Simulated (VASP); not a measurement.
# Al16O25 (a cell with a defect) in VASP: a series of runs

Al16O25 (a cell with a defect) is run at these levels: PBE; tasks: single point.

All numbers are computed with VASP 6.6.1; they aren't measurements. Logs are shortened: lines on timing, memory, paths and dates and some standing lists are left out, and cuts for length are marked.

## 1. The cell of the first run

The cell holds a defect, 41 atoms: a = 5.181 Å, b = 10.361 Å, c = 10.361 Å, α = 55.29°, β = 55.29°, γ = 55.29°.

## 2. Single point, PBE

File INCAR:

```
ALGO = Normal ; EDIFF = 1E-6
ENCUT = 520 ; GGA = PE
GGA_COMPAT = F ; ISIF = 2
ISMEAR = -1 ; LASPH = T
LCHARG = F ; LREAL = Auto
LWAVE = F ; NBANDS = 125
NELECT = 200.0 ; NELM = 120
PREC = Accurate ; SIGMA = 0.01
```

File KPOINTS:

```
Automatic mesh
0
Gamma
  1 1 1
  0.25 0.25 0.25
```

File POSCAR:

```
Al16O25
1.0
    2.4039417600      1.3879164200      4.3742070900
   -4.8078835200      2.7758328500      8.7484141900
    0.0000000000     -5.5516656900      8.7484141900
Al O
16 25
Direct
    0.6695034306      0.3235680001      0.3069812888
    0.8538482515      0.4344355390      0.4247079310
    0.1548827995      0.0933082567      0.0511290702
    0.3239604128      0.1782058491      0.1939392043
    0.6468409728      0.3280114878      0.8084276902
    0.8610246210      0.4211720260      0.9261918210
    0.1570231747      0.0810663497      0.5761999835
    0.3603513698      0.1922233977      0.6820943148
    0.6414994387      0.8368922153      0.3233239549
    0.8549249089      0.9290885837      0.4345805502
    0.1422287790      0.5825327693      0.0724872997
    0.3388374459      0.6854472394      0.1769831027
    0.6426499959      0.8236483155      0.8248527178
    0.8475273298      0.9331106551      0.9228677648
    0.1477876206      0.5794480713      0.5690803504
    0.3527275286      0.6815228410      0.6727854355
    0.4710295582      0.0364425686      0.3733854401
    0.9535820456      0.0984661336      0.3617911847
    0.0548567278      0.3853184818      0.2323393239
    0.7180259300      0.2298280549      0.0180998368
    0.2674861435      0.2833989436      0.4672708432
    0.5127302076      0.4976049332      0.1232471176
    0.4559600583      0.0113271099      0.8766461972
    0.9693979030      0.1233274680      0.7772958505
    0.0127026059      0.3983395847      0.6977540573
    0.7474106884      0.2366704104      0.5449975261
    0.3289189722      0.2720288558      0.8562242293
    0.5502042569      0.4933056260      0.6113528216
    0.4397880584      0.5382170488      0.3704788341
    0.9254735509      0.6415453919      0.2793389944
    0.0552778721      0.8910452525      0.2149720130
    0.7465491537      0.7239361503      0.0293734503
    0.2536529986      0.7805665466      0.4726081450
    0.5407552476      0.9836806782      0.1237355176
    0.4221001432      0.5338719523      0.8751541058
    0.9355298235      0.6259952426      0.7791219074
    0.0580697808      0.8785798061      0.7189924452
    0.7499970116      0.7321818678      0.5242476422
    0.2340026096      0.7870645429      0.9712468255
    0.5483759767      0.9658856941      0.6339712184
    1.0029156250      0.2746650885      0.1063568075
```

Potentials or basis: VASP PAW PBE potentials, release 64 (Al, O).

The run is started by

```bash
cat potpaw_PBE.64/Al/POTCAR potpaw_PBE.64/O/POTCAR > POTCAR
mpirun -np 1 vasp_std > vasp.out
```

OUTCAR:

```text
EDIFF = 1E-6
   ENCUT = 520
   GGA = PE
   ISIF = 2
   ISMEAR = -1
   LASPH = T
   LREAL = Auto
   NELECT = 200.0
   NELM = 120
   PREC = Accurate

 ion  position               nearest neighbor table
   1  0.670  0.324  0.307-  18 1.86  21 1.88  41 1.92  22 1.93  19 2.03  29 2.13  26 2.29   4 2.61
                             2 2.81  12 2.89   8 2.98   6 3.12  10 3.19   2 3.30
   2  0.854  0.434  0.425-  28 1.84  19 1.87  30 1.90  26 1.91  21 1.93  29 2.03   1 2.81  11 2.82
                            15 2.82   7 2.84   5 3.11   9 3.29   1 3.30
   3  0.155  0.093  0.051-  23 1.86  41 1.87  31 1.93  27 1.97  20 1.98  34 2.00   6 2.62   4 2.75
                            14 2.77   8 2.99  10 3.06  12 3.32
   4  0.324  0.178  0.194-  41 1.84  17 1.85  19 1.91  20 1.92  18 1.94  34 2.00   1 2.61   9 2.74
                             3 2.75   5 3.07   7 3.16  11 3.30
   5  0.647  0.328  0.808-  27 1.77  24 1.88  28 1.89  25 1.89  20 1.96  35 2.08   6 2.78  16 2.82
                             8 2.83   4 3.07   2 3.11   6 3.19  14 3.20
   6  0.861  0.421  0.926-  41 1.84  36 1.89  27 1.95  22 2.02  20 2.03  35 2.11  25 2.14   3 2.62
                             5 2.78  15 2.86  11 2.89   1 3.12   5 3.19  13 3.28   8 3.33
   7  0.157  0.081  0.576-  26 1.87  17 1.91  37 1.92  40 1.93  24 1.93  21 1.98   8 2.79  14 2.79
                            10 2.79   2 2.84   4 3.16   8 3.23  16 3.29
   8  0.360  0.192  0.682-  26 1.82  25 1.87  23 1.90  24 2.04  21 2.09  40 2.21  27 2.28   7 2.79
                             5 2.83  13 2.93   1 2.98   3 2.99  15 3.13   7 3.23   6 3.33
   9  0.641  0.837  0.323-  30 1.83  33 1.88  34 1.90  38 1.97  17 1.99  31 2.02  10 2.72   4 2.74
                            12 2.80  16 2.81  10 3.21   2 3.29  14 3.29
  10  0.855  0.929  0.435-  18 1.73  33 1.85  40 1.85  17 1.93  38 1.96  31 2.07   9 2.72  15 2.79
                             7 2.79   3 3.06  13 3.17   1 3.19   9 3.21
  11  0.142  0.583  0.072-  32 1.85  22 1.85  19 1.86  35 1.87  39 1.97  30 2.05  12 2.67  14 2.81
                             2 2.82   6 2.89  16 3.27  12 3.28   4 3.30
  12  0.339  0.685  0.177-  29 1.85  32 1.88  22 1.89  31 1.89  30 1.97  39 2.01  11 2.67   9 2.80
                            13 2.81   1 2.89  15 3.20  11 3.28   3 3.32
  13  0.643  0.824  0.825-  40 1.81  23 1.86  36 1.86  39 1.88  32 2.01  37 2.04  14 2.71  12 2.81
                            16 2.84   8 2.93  10 3.17  14 3.24   6 3.28
  14  0.848  0.933  0.923-  39 1.84  24 1.87  34 1.91  23 1.95  37 2.00  32 2.02  13 2.71   3 2.77
                             7 2.79  11 2.81   5 3.20  13 3.24   9 3.29
  15  0.148  0.579  0.569-  25 1.84  29 1.85  38 1.87  28 1.95  33 1.99  36 2.01  16 2.70  10 2.79
                             2 2.82   6 2.86   8 3.13  12 3.20  16 3.25
  16  0.353  0.682  0.673-  35 1.86  37 1.86  38 1.89  28 1.91  33 1.95  36 2.05  15 2.70   9 2.81
                             5 2.82  13 2.84  15 3.25  11 3.27   7 3.29
  17  0.471  0.036  0.373-   4 1.85   7 1.91  10 1.93   9 1.99
  18  0.954  0.098  0.362-  10 1.73   1 1.86   4 1.94
  19  0.055  0.385  0.232-  11 1.86   2 1.87   4 1.91   1 2.03
  20  0.718  0.230  0.018-   4 1.92   5 1.96   3 1.98   6 2.03
  21  0.267  0.283  0.467-   1 1.88   2 1.93   7 1.98   8 2.09
  22  0.513  0.498  0.123-  11 1.85  12 1.89   1 1.93   6 2.02
  23  0.456  0.011  0.877-   3 1.86  13 1.86   8 1.90  14 1.95
[... 230 lines left out ...]
     AMIX     =   0.40;   BMIX     =  1.00
     AMIX_MAG =   1.60;   BMIX_MAG =  1.00
  volume/ion in A,a.u.               =       8.54        57.65
  Fermi-wavevector in a.u.,A,eV,Ry     =   1.358164  2.566558 25.097435  1.844609
  Thomas-Fermi vector in A             =   2.485021
   LORBIT       =      0    0 simple, 1 ext, 2 COOP (PROOUT), +10 PAW based schemes
   GGA     = PE    functional components
   LHFCALC =     F    Hartree Fock is set to
   AEXX    =    0.0000 exact exchange contribution
   IVDW    =     0    specifies the selected vdW correction
   LEPSILON=     F    determine dielectric tensor
   LRPA    =     F    only Hartree local field effects (RPA)
 non-spin polarized calculation
  energy-cutoff  :      520.00
  volume of cell :      350.27
 maximum number of plane-waves:      9444
 NGX is ok and might be reduce to    40

 number of electron     200.0000000 magnetization

 Free energy of the ion-electron system (eV)
  ---------------------------------------------------
  ext. energy  EPLUGINS =         0.00000000
  ---------------------------------------------------
  free energy    TOTEN  =      -282.13558356 eV

  energy without entropy =     -282.13558356  energy(sigma->0) =     -282.13558356

 E-fermi :   8.2256     XC(G=0): -11.7318

 val. band max:        7.9629961836   @ k =   0.2500   0.2500   0.2500
 cond. band min:      12.6038863007   @ k =   0.2500   0.2500   0.2500
 fundamental gap:      4.6408901171
 Fermi energy:         8.2255608215

 k-point     1 :       0.2500    0.2500    0.2500
  band No.  band energies     occupation
      1     -13.0233      2.00000
      2     -12.1470      2.00000
      3     -12.0441      2.00000
      4     -11.9528      2.00000
      5     -11.8738      2.00000
      6     -11.7255      2.00000
[... 104 lines left out ...]
    111      15.7775      0.00000
    112      15.8819      0.00000
 [bands above 112 left out]

------------------------ aborting loop because EDIFF is reached ----------------------------------------

  FORCE on cell =-STRESS in cart. coord.  units (eV):
  Direction    XX          YY          ZZ          XY          YZ          ZX
  --------------------------------------------------------------------------------------
  -------------------------------------------------------------------------------------
  Total       46.0956284     40.9272787     33.8141371     -1.2278444     -8.7647329     -0.5548218
  in kB      210.8494553    187.2085212    154.6717689     -5.6163746    -40.0914192     -2.5378518
  external PRESSURE =     184.2432485 kB  Pullay stress =       0.0000000 kB

 VOLUME and BASIS-vectors are now :
 -----------------------------------------------------------------------------
  energy-cutoff  :      520.00
  volume of cell :      350.27
      direct lattice vectors                 reciprocal lattice vectors
     2.403941760  1.387916420  4.374207090     0.207991728  0.120084080  0.076204287
    -4.807883520  2.775832850  8.748414190    -0.103995864  0.060042040  0.038102144
     0.000000000 -5.551665690  8.748414190    -0.000000000 -0.120084080  0.038102144

 POSITION                                       TOTAL-FORCE (eV/Angst)
 -----------------------------------------------------------------------------------
      0.05377      0.12313      8.44485        -0.012310     -0.012414      0.011036
     -0.03611      0.03315     11.25105         0.002672      0.002445      0.013938
     -0.07629      0.19012      1.94109         0.005327     -0.013843     -0.025922
     -0.07801     -0.13239      4.67275         0.010647     -0.002978      0.004806
     -0.02207     -2.67985     12.77146         0.012439      0.006725      0.019493
      0.04491     -2.77777     15.55360        -0.018202     -0.011590      0.013496
[... 33 lines left out ...]
     -3.32560     -0.07736     16.39492         0.003714     -0.010576     -0.017017
     -1.31355      0.17601      3.34609         0.002976      0.012612     -0.037306
 -----------------------------------------------------------------------------------
    total drift:                               -0.000513     -0.005153     -0.005866

  FREE ENERGIE OF THE ION-ELECTRON SYSTEM (eV)
  ---------------------------------------------------
  free  energy   TOTEN  =      -282.1355835634 eV

  energy  without entropy=     -282.1355835634  energy(sigma->0) =     -282.13558356
```

OSZICAR:

```text
N       E                     dE             d eps       ncg     rms          rms(c)
DAV:   1     0.112930206197E+04    0.11293E+04   -0.10771E+05   250   0.154E+03
DAV:   2    -0.250646068516E+03   -0.13799E+04   -0.13541E+04   303   0.332E+02
DAV:   3    -0.319145936774E+03   -0.68500E+02   -0.68243E+02   300   0.794E+01
DAV:   4    -0.319849400959E+03   -0.70346E+00   -0.70151E+00   300   0.885E+00
DAV:   5    -0.319860271728E+03   -0.10871E-01   -0.10862E-01   292   0.106E+00    0.371E+01
DAV:   6    -0.282050125402E+03    0.37810E+02   -0.16066E+02   284   0.352E+01    0.125E+01
DAV:   7    -0.282137812076E+03   -0.87687E-01   -0.44388E+00   292   0.656E+00    0.680E+00
DAV:   8    -0.282111346459E+03    0.26466E-01   -0.35651E-01   284   0.229E+00    0.238E+00
DAV:   9    -0.282129388062E+03   -0.18042E-01   -0.91915E-02   300   0.139E+00    0.528E-01
DAV:  10    -0.282135343845E+03   -0.59558E-02   -0.33054E-02   300   0.670E-01    0.407E-01
DAV:  11    -0.282135306434E+03    0.37411E-04   -0.44642E-03   284   0.268E-01    0.177E-01
DAV:  12    -0.282135575119E+03   -0.26868E-03   -0.10127E-03   292   0.108E-01    0.355E-02
DAV:  13    -0.282135589296E+03   -0.14178E-04   -0.13375E-04   300   0.415E-02    0.196E-02
DAV:  14    -0.282135584018E+03    0.52784E-05   -0.32686E-05   284   0.226E-02    0.748E-03
DAV:  15    -0.282135584365E+03   -0.34706E-06   -0.10068E-05   284   0.115E-02    0.541E-03
DAV:  16    -0.282135583563E+03    0.80150E-06   -0.19603E-06   204   0.607E-03
   1 F= -.28213558E+03 E0= -.28213558E+03  d E =-.215505E-11
```

It took 2.7 min on 1 thread of Intel Xeon 8481C, shared host; peak memory 0.52 GiB.

What came out:

```
Free energy   : -282.1356 eV
Largest force : 0.039 eV/Å
```

Forces on the atoms (eV/Å):
```
Al  -0.012 -0.012  0.011
Al   0.003  0.002  0.014
Al   0.005 -0.014 -0.026
Al   0.011 -0.003  0.005
Al   0.012  0.007  0.019
Al  -0.018 -0.012  0.013
Al   0.004  0.013 -0.012
Al  -0.007 -0.014  0.033
Al  -0.011 -0.008 -0.008
Al  -0.011 -0.013 -0.015
Al   0.005 -0.015 -0.022
Al   0.009  0.004  0.002
Al   0.001  0.007 -0.008
Al  -0.002  0.006  0.017
Al   0.004 -0.010  0.001
Al   0.001  0.006  0.007
O    0.009  0.010  0.008
O    0.005  0.013  0.036
O   -0.005  0.008  0.009
O    0.003 -0.002  0.009
O   -0.005  0.009 -0.010
O    0.017  0.011 -0.001
O   -0.006  0.003  0.005
O   -0.004 -0.003 -0.003
O    0.001  0.008  0.004
O   -0.003  0.002 -0.006
O   -0.013 -0.019 -0.027
O   -0.006 -0.002 -0.002
O   -0.001  0.011 -0.007
O    0.002  0.001 -0.003
O   -0.005  0.005  0.005
O   -0.002  0.001  0.003
O    0.008  0.007 -0.008
O    0.001  0.000  0.004
O   -0.007  0.000  0.006
O    0.002 -0.001 -0.003
O   -0.002 -0.006 -0.003
O    0.003  0.001  0.000
O    0.007 -0.004  0.007
O    0.004 -0.011 -0.017
O    0.003  0.013 -0.037
```

Caveat: the k points lie up to 1.22 Å⁻¹ apart, too coarse for converged energies, forces and pressures; the cell carries a net charge on a neutralising background, which shifts energy and pressure; the cell is charged against a uniform background, so pressure and absolute levels hang on convention.

(Part 1 of 3 ends here.)
